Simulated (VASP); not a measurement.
# MgPt3N (Pm-3m) in VASP: a series of runs

MgPt3N is run at these levels: PBE; tasks: single point, relaxation of cell and atoms.

Program: VASP 6.6.1. These are calculated values, not measurements. Logs are shortened: lines on timing, memory, paths and dates and some standing lists are left out, and cuts for length are marked.

### Step 1. The cell of the first run

It takes space group Pm-3m (No. 221, cubic). The conventional cell has a = 4.198 Å, b = 4.198 Å, c = 4.198 Å, α = 90.00°, β = 90.00°, γ = 90.00°. Mg (site symmetry m-3m) has 12 Pt at 2.97 Å and 8 N at 3.64 Å within 3.9 Å. Pt (site symmetry 4/mmm) has 2 N at 2.10 Å within 2.8 Å. N (site symmetry m-3m) has 6 Pt at 2.10 Å within 2.8 Å.

The cell was generated, and may not be a known phase.

### Step 2. Single point, PBE

INCAR reads:

```
  PREC = Accurate
  ENCUT = 600
  EDIFF = 1E-6
  ISMEAR = 0
  SIGMA = 0.1
  LREAL = F
  LASPH = T
  NELM = 120
  ALGO = Normal
  ISIF = 2
  LWAVE = F
  LCHARG = F
  GGA = PE
  NBANDS = 26
  GGA_COMPAT = F
```

KPOINTS reads:

```
Automatic mesh
0
Gamma
  4 4 4
```

POSCAR reads:

```
MgPt3N
1.0
    4.1983693474      0.0000000000      0.0000000000
    0.0000000000      4.1983693474      0.0000000000
    0.0000000000      0.0000000000      4.1983693474
Mg Pt N
1 3 1
Direct
    0.0000000000      0.0000000000      0.0000000000
    0.0000000000      0.5000000000      0.5000000000
    0.5000000000      0.5000000000      0.0000000000
    0.5000000000      0.0000000000      0.5000000000
    0.5000000000      0.5000000000      0.5000000000
```

Potentials or basis: VASP PAW PBE potentials, release 64 (Mg, Pt, N).

Started as:

```sh
cat potpaw_PBE.64/Mg/POTCAR potpaw_PBE.64/Pt/POTCAR potpaw_PBE.64/N/POTCAR > POTCAR
mpirun -np 1 vasp_std > vasp.out
```

OUTCAR:

```text
PREC = Accurate
   ENCUT = 600
   EDIFF = 1E-6
   ISMEAR = 0
   LREAL = F
   LASPH = T
   NELM = 120
   ISIF = 2
   GGA = PE

 ion  position               nearest neighbor table
   1  0.000  0.000  0.000-   2 2.97   3 2.97   4 2.97   2 2.97   4 2.97   2 2.97   3 2.97   2 2.97
                             3 2.97   4 2.97   4 2.97   3 2.97
   2  0.000  0.500  0.500-   5 2.10   5 2.10   4 2.97   1 2.97   1 2.97   3 2.97   1 2.97   4 2.97
                             1 2.97   3 2.97   4 2.97   3 2.97   3 2.97   4 2.97
   3  0.500  0.500  0.000-   5 2.10   5 2.10   4 2.97   1 2.97   2 2.97   4 2.97   2 2.97   1 2.97
                             4 2.97   4 2.97   1 2.97   2 2.97   2 2.97   1 2.97
   4  0.500  0.000  0.500-   5 2.10   5 2.10   3 2.97   1 2.97   1 2.97   3 2.97   2 2.97   3 2.97
                             2 2.97   3 2.97   1 2.97   2 2.97   1 2.97   2 2.97
   5  0.500  0.500  0.500-   2 2.10   3 2.10   4 2.10   3 2.10   4 2.10   2 2.10

  LATTYP: Found a simple cubic cell.
 ALAT       =     4.1983693474

  Lattice vectors:

 A1 = (   4.1983693474,   0.0000000000,   0.0000000000)
 A2 = (   0.0000000000,   4.1983693474,   0.0000000000)
 A3 = (   0.0000000000,   0.0000000000,   4.1983693474)

Analysis of symmetry for initial positions (statically):
=====================================================================
 Subroutine PRICEL returns:
 Original cell was already a primitive cell.

 Routine SETGRP: Setting up the symmetry group for a
 simple cubic supercell.

 Subroutine GETGRP returns: Found 48 space group operations
 (whereof 48 operations were pure point group operations)
 out of a pool of 48 trial point group operations.

The static configuration has the point symmetry O_h .

Analysis of symmetry for dynamics (positions and initial velocities):
=====================================================================
 Subroutine PRICEL returns:
 Original cell was already a primitive cell.

 Routine SETGRP: Setting up the symmetry group for a
 simple cubic supercell.

 Subroutine GETGRP returns: Found 48 space group operations
 (whereof 48 operations were pure point group operations)
 out of a pool of 48 trial point group operations.

The dynamic configuration has the point symmetry O_h .

 Subroutine INISYM returns: Found 48 space group operations
 (whereof 48 operations are pure point group operations),
 and found     1 'primitive' translations

----------------------------------------------------------------------------------------
[... 86 lines left out ...]
   EDIFFG = 0.1E-04   stopping-criterion for IOM
   NSW    =      0    number of steps for IOM
   IBRION =     -1    ionic relax: 0-MD 1-quasi-New 2-CG
   NFREE  =      0    steps in history (QN), initial steepest desc. (CG)
   ISIF   =      2    stress and relaxation
   ISYM   =      2    0-nonsym 1-usesym 2-fastsym
   POTIM  = 0.5000    time-step for ionic-motion
   TEBEG  =    0.0;   TEEND  =   0.0 temperature during run
   PSTRESS=    0.0 pullay stress
   NELECT =      37.0000    total number of electrons
   NUPDOWN=      -1.0000    fix difference up-down
   EMIN   =  10.00;   EMAX   =-10.00  energy-range for DOS
   EFERMI =   0.00;   METHOD = LEGACY
   ISMEAR =     0;   SIGMA  =   0.10  broadening in eV -4-tet -1-fermi 0-gaus
   EFERMI_NEDOS =   21; number of points for ismear=-14 and -15
   IALGO  =     38    algorithm
   IMIX   =      4    mixing-type and parameters
     AMIX     =   0.40;   BMIX     =  1.00
     AMIX_MAG =   1.60;   BMIX_MAG =  1.00
  volume/ion in A,a.u.               =      14.80        99.88
  Fermi-wavevector in a.u.,A,eV,Ry     =   1.299356  2.455426 22.971064  1.688326
  Thomas-Fermi vector in A             =   2.430625
   LORBIT       =      0    0 simple, 1 ext, 2 COOP (PROOUT), +10 PAW based schemes
   GGA     = PE    functional components
   LHFCALC =     F    Hartree Fock is set to
   AEXX    =    0.0000 exact exchange contribution
   IVDW    =     0    specifies the selected vdW correction
   LEPSILON=     F    determine dielectric tensor
   LRPA    =     F    only Hartree local field effects (RPA)
 non-spin polarized calculation
 Gauss-broadening in eV      SIGMA  =   0.10
  energy-cutoff  :      600.00
  volume of cell :       74.00
 maximum number of plane-waves:      2517
 NGX is ok and might be reduce to    36

 number of electron      37.0000001 magnetization

 Free energy of the ion-electron system (eV)
  ---------------------------------------------------
  ext. energy  EPLUGINS =         0.00000000
  ---------------------------------------------------
  free energy    TOTEN  =       -27.61480536 eV

  energy without entropy =      -27.59557260  energy(sigma->0) =      -27.60518898

 E-fermi :   8.3489     XC(G=0): -11.9551

 val. band max:        8.3397840343   @ k =   0.5000   0.5000   0.0000
 cond. band min:       8.5668364343   @ k =   0.5000   0.5000   0.2500
 fundamental gap:      0.2270524000
 Fermi energy:         8.3488634699

 k-point     1 :       0.0000    0.0000    0.0000
  band No.  band energies     occupation
      1      -9.5411      2.00000
      2       0.7314      2.00000
      3       3.0324      2.00000
      4       3.0324      2.00000
      5       3.0324      2.00000
      6       3.2009      2.00000
[... 279 lines left out ...]
     25      15.1337      0.00000
     26      15.1368      0.00000

------------------------ aborting loop because EDIFF is reached ----------------------------------------

  FORCE on cell =-STRESS in cart. coord.  units (eV):
  Direction    XX          YY          ZZ          XY          YZ          ZX
  --------------------------------------------------------------------------------------
  -------------------------------------------------------------------------------------
  Total       -0.0258859     -0.0258859     -0.0258859      0.0000000     -0.0000000     -0.0000000
  in kB       -0.5604432     -0.5604432     -0.5604432      0.0000000     -0.0000000     -0.0000000
  external PRESSURE =      -0.5604432 kB  Pullay stress =       0.0000000 kB

 VOLUME and BASIS-vectors are now :
 -----------------------------------------------------------------------------
  energy-cutoff  :      600.00
  volume of cell :       74.00
      direct lattice vectors                 reciprocal lattice vectors
     4.198369347  0.000000000  0.000000000     0.238187715  0.000000000  0.000000000
     0.000000000  4.198369347  0.000000000     0.000000000  0.238187715  0.000000000
     0.000000000  0.000000000  4.198369347     0.000000000  0.000000000  0.238187715

 POSITION                                       TOTAL-FORCE (eV/Angst)
 -----------------------------------------------------------------------------------
      0.00000      0.00000      0.00000         0.000000      0.000000      0.000000
      0.00000      2.09918      2.09918         0.000000      0.000000      0.000000
      2.09918      2.09918      0.00000         0.000000      0.000000      0.000000
      2.09918      0.00000      2.09918         0.000000      0.000000      0.000000
      2.09918      2.09918      2.09918         0.000000      0.000000      0.000000
 -----------------------------------------------------------------------------------
    total drift:                                0.000000      0.000000      0.000000

  FREE ENERGIE OF THE ION-ELECTRON SYSTEM (eV)
  ---------------------------------------------------
  free  energy   TOTEN  =       -27.6148053593 eV

  energy  without entropy=      -27.5955725981  energy(sigma->0) =      -27.60518898
```

Run time: 20 s. Hardware: 1 thread of Intel Xeon (Emerald Rapids), shared host; peak memory 0.21 GiB.

What came out:

* Free energy: -27.6148 eV
* Pressure: -0.1 GPa
* Band gap on the k mesh: zero (an odd number of electrons rules out a gap without spin polarisation)

Levels at points of the mesh, in eV from the Fermi level:
```
           k point  band 17  band 18  band 19  band 20  band 21  band 22
(0.00, 0.00, 0.00)    -0.54    -0.54    -0.50     1.81     2.77     2.77
(0.50, 0.00, 0.00)    -1.03    -1.03    -0.54     1.17     3.03     4.41
(0.50, 0.50, 0.00)    -0.45    -0.32    -0.01    -0.01     0.90     4.75
(0.50, 0.50, 0.50)    -0.70    -0.70    -0.70     1.04     1.04     1.04
```

Caveat: the k points lie up to 0.37 Å⁻¹ apart, too coarse for converged energies and pressures of a metal; spin-orbit coupling is left out, which moves the levels of the heavy elements.

### Step 3. Relaxation of cell and atoms, PBE

This run uses another cell than the first one, of 13.65 Å³/atom.

INCAR reads:

```
SYSTEM = MgPt3N
PREC = Accurate
ENCUT = 600
EDIFF = 1E-7
ISMEAR = 0
SIGMA = 0.1
LREAL = .False.
LASPH = .True.
NELM = 120
ALGO = Normal
ISIF = 3
LWAVE = .False.
LCHARG = .False.
GGA = PE
IBRION = 2
NSW = 90
EDIFFG = -0.04
GGA_COMPAT = .False.
NELMIN = 4
```

KPOINTS reads:

```
regular mesh
0
Gamma
  4 4 4
  0 0 0
```

POSCAR: that of step 2 with these lines changed.

```diff
@@ -2,5 +2,5 @@
 1.0
-    4.1983693474      0.0000000000      0.0000000000
-    0.0000000000      4.1983693474      0.0000000000
-    0.0000000000      0.0000000000      4.1983693474
+    4.0869943900      0.0000000000      0.0000000000
+    0.0000000000      4.0869943900      0.0000000000
+    0.0000000000      0.0000000000      4.0869943900
 Mg Pt N
```

Potentials or basis: VASP PAW PBE potentials, release 64 (Mg, Pt, N).

Started as:

```sh
cat potpaw_PBE.64/Mg/POTCAR potpaw_PBE.64/Pt/POTCAR potpaw_PBE.64/N/POTCAR > POTCAR
mpirun -np 1 vasp_std > vasp.out
```

Run time: 62 s. Hardware: 1 thread of Intel Xeon 8481C, shared host; peak memory 0.23 GiB.

It converged, with:

```yaml
Free_energy: -27.6115 eV
Relaxed_volume: 14.80 Å³/atom
Relaxed_cell: a = 4.198 Å, b = 4.198 Å, c = 4.198 Å, α = 90.00°, β = 90.00°, γ = 90.00°
Space_group_after_relaxing_to_0.1_Å: Pm-3m (No. 221)
Energy_gained_by_relaxing: 59.2 meV/atom
Ionic_steps: 4
Pressure_after_relaxing: -0.1 GPa
Band_gap_on_the_k_mesh: zero (an odd number of electrons rules out a gap without spin polarisation)
```

Step by step:
| step | energy change (eV) | largest force (eV/Å) | pressure (GPa) | volume (Å³) |
| --- | --- | --- | --- | --- |
| 1 | 0.0000 | 0.0000 | 18.02 | 68.27 |
| 2 | 0.3699 | 0.0000 | -17.51 | 84.60 |
| 3 | -0.2956 | 0.0000 | -0.56 | 74.20 |
| 4 | -0.2960 | 0.0000 | -0.07 | 74.00 |

Final structure:
```
Mg Pt N
1.0
     4.19838    0.00000    0.00000
     0.00000    4.19838    0.00000
     0.00000    0.00000    4.19838
Mg Pt N
1 3 1
Direct
  0.00000 0.00000 0.00000
  0.00000 0.50000 0.50000
  0.50000 0.50000 0.00000
  0.50000 0.00000 0.50000
  0.50000 0.50000 0.50000
```

Levels at points of the mesh, in eV from the Fermi level:
| k point | band 17 | band 18 | band 19 | band 20 | band 21 | band 22 |
| --- | --- | --- | --- | --- | --- | --- |
| (0.00, 0.00, 0.00) | -0.54 | -0.54 | -0.50 | 1.81 | 2.77 | 2.77 |
| (0.50, 0.00, 0.00) | -1.03 | -1.03 | -0.54 | 1.17 | 3.03 | 4.41 |
| (0.50, 0.50, 0.00) | -0.45 | -0.32 | -0.01 | -0.01 | 0.90 | 4.75 |
| (0.50, 0.50, 0.50) | -0.70 | -0.70 | -0.70 | 1.04 | 1.04 | 1.04 |

Caveat: the k points lie up to 0.37 Å⁻¹ apart in the final cell, too coarse for converged energies and pressures of a metal; spin-orbit coupling is left out, which moves the levels of the heavy elements.

The gap in the log of VASP goes by the Fermi energy; the results here count the filled bands.